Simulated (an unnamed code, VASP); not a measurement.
GaAs in VASP and in the unnamed code

The input INCAR:

```
SYSTEM = GaAs
  ALGO = Normal
  EDIFF = 1E-6
  ENCUT = 500
  GGA = PS
  GGA_COMPAT = .False.
  ISIF = 2
  ISMEAR = 0
  LASPH = .True.
  LCHARG = .True.
  LELF = .True.
  LREAL = .False.
  LVHAR = .True.
  LWAVE = .False.
  NBANDS = 16
  NELM = 120
  PREC = Accurate
  SIGMA = 0.01
```

The input KPOINTS:

```
k-points
0
Gamma
  10 10 10
  0 0 0
```

POSCAR

```
GaAs
1.0
    0.0000000000      2.7191670983      2.9265175732
    2.7191670983      0.0000000000      2.9265175732
    2.7191670983      2.7191670983      0.0000000000
Ga As
1 1
Direct
    0.0000000000      0.0000000000      0.0000000000
    0.2500000000      0.2500000000      0.2500000000
```

Input for the unnamed code:

```yaml
crystal:
  lattice:
    - [0.0, 2.7191670983, 2.9265175732]
    - [2.7191670983, 0.0, 2.9265175732]
    - [2.7191670983, 2.7191670983, 0.0]
  atoms:
    - { symbol: Ga, position: [0.0, 0.0, 0.0] }
    - { symbol: As, position: [0.25, 0.25, 0.25] }
basis:
  ecutwfc: 420
kpoints:
  mp_grid: { grid: [10, 10, 10] }
  band_path:
    path:
      - [0.0, 0.0, 0.0]
      - [0.0, 0.0, 0.0]
      - [0.0, 0.0, 0.0]
      - [0.0, 0.0, 0.0]
      - [0.0, 0.0, 0.0]
      - [0.0, 0.0, 0.0]
      - [0.0, 0.0, 0.0]
      - [0.0, 0.0, 0.0]
      - [0.0, 0.0, 0.0]
      - [0.0, 0.0, 0.0]
      - [0.0, 0.0, 0.0]
      - [0.0, 0.0, 0.0]
      - [0.0, 0.0, 0.0]
      - [0.0, 0.0, 0.0]
      - [0.0, 0.0, 0.0]
      - [0.0, 0.0, 0.0]
      - [0.0, 0.0, 0.0]
      - [0.0, 0.0, 0.0]
      - [0.0, 0.0, 0.0]
      - [0.0, 0.0, 0.0]
      - [0.0, 0.0, 0.0]
      - [0.0, 0.0, 0.0]
      - [0.0, 0.0, 0.0]
      - [0.0, 0.0, 0.0]
      - [0.0, 0.0, 0.0]
      - [0.0, 0.0, 0.0]
      - [0.3, 0.3, 0.0]
      - [0.3166666667, 0.3166666667, 0.0]
      - [0.3333333333, 0.3333333333, 0.0]
      - [0.35, 0.35, 0.0]
      - [0.3666666667, 0.3666666667, 0.0]
      - [0.3833333333, 0.3833333333, 0.0]
      - [0.4, 0.4, 0.0]
      - [0.4166666667, 0.4166666667, 0.0]
      - [0.4333333333, 0.4333333333, 0.0]
      - [0.45, 0.45, 0.0]
      - [0.4666666667, 0.4666666667, 0.0]
      - [0.4833333333, 0.4833333333, 0.0]
      - [0.5, 0.5, 0.0]
      - [0.0, 0.3, 0.3]
      - [0.0, 0.3166666667, 0.3166666667]
      - [0.0, 0.3333333333, 0.3333333333]
      - [0.0, 0.35, 0.35]
      - [0.0, 0.3666666667, 0.3666666667]
      - [0.0, 0.3833333333, 0.3833333333]
      - [0.0, 0.4, 0.4]
      - [0.0, 0.4166666667, 0.4166666667]
      - [0.0, 0.4333333333, 0.4333333333]
      - [0.0, 0.45, 0.45]
      - [0.0, 0.4666666667, 0.4666666667]
      - [0.0, 0.4833333333, 0.4833333333]
      - [0.0, 0.5, 0.5]
      - [0.5, 0.5, 0.5]
      - [0.5, 0.5, 0.5]
      - [0.5, 0.5, 0.5]
      - [0.5, 0.5, 0.5]
      - [0.5, 0.5, 0.5]
      - [0.5, 0.5, 0.5]
      - [0.5, 0.5, 0.5]
      - [0.5, 0.5, 0.5]
      - [0.5, 0.5, 0.5]
      - [0.5, 0.5, 0.5]
      - [0.5, 0.5, 0.5]
      - [0.5, 0.5, 0.5]
      - [0.5, 0.5, 0.5]
      - [0.0, 0.0, 0.5]
      - [0.0, 0.0, 0.5]
      - [0.0, 0.0, 0.5]
      - [0.0, 0.0, 0.5]
      - [0.0, 0.0, 0.5]
      - [0.0, 0.0, 0.5]
      - [0.0, 0.0, 0.5]
      - [0.0, 0.0, 0.5]
      - [0.0, 0.0, 0.5]
      - [0.0, 0.0, 0.5]
      - [0.0, 0.0, 0.5]
      - [0.0, 0.0, 0.5]
      - [0.0, 0.0, 0.5]
    npoints: 1
hamiltonian:
  xc: pbesol
  pseudopotentials: { kind: paw }
scf:
  occupations: { method: fixed }
  n_extra_bands: 5
output:
  eigenvalues: true
```

Alike in both runs: task single point; functional PBEsol; k mesh 10 × 10 × 10; no spin polarisation.

|  | VASP | unnamed code |
| --- | --- | --- |
| version | VASP 6.6.1 | unnamed code |
| potentials or method | VASP PAW PBE potentials, release 64 (Ga_d, As) | scalar-relativistic, plane waves, PAW |
| plane-wave cutoff (eV) | 500 | 420 |
| occupations | gaussian, width 0.01 eV | fixed |
| valence electrons in the cell | 18 | 28 |

VASP gave:

```
gap on the k mesh at the Fermi level (eV) : 0.57
least direct gap on the mesh (eV)         : 0.57
```

**Question.** Estimate the unnamed code's values.

**Answer.** gap on the k mesh at the Fermi level (eV): 0.56; least direct gap on the mesh (eV): 0.56.

VASP's potentials were made for PBE, not for PBEsol. VASP's potentials hold 18 valence electrons a cell and the unnamed code's 28, so a difference there can come from the potentials and not from the codes.

Run times:

|  | VASP | unnamed code |
| --- | --- | --- |
| wall time | not given | 3.5 s |
| run on | 1 core | 4 threads |
| processor | Intel Xeon 8259CL | AMD EPYC 7R43 (Zen 3) |
| launch command | `mpirun -np 1 vasp_std > vasp.out` | `dft run input.yaml --threads 4 --pin off --max-ram 8192MiB --backend cpu --events-out ev --progress --plain --runs-dir out` |

Each run was timed once on a shared host, so it is rough. A run may also have computed things that aren't shown. The unnamed code was a development build.
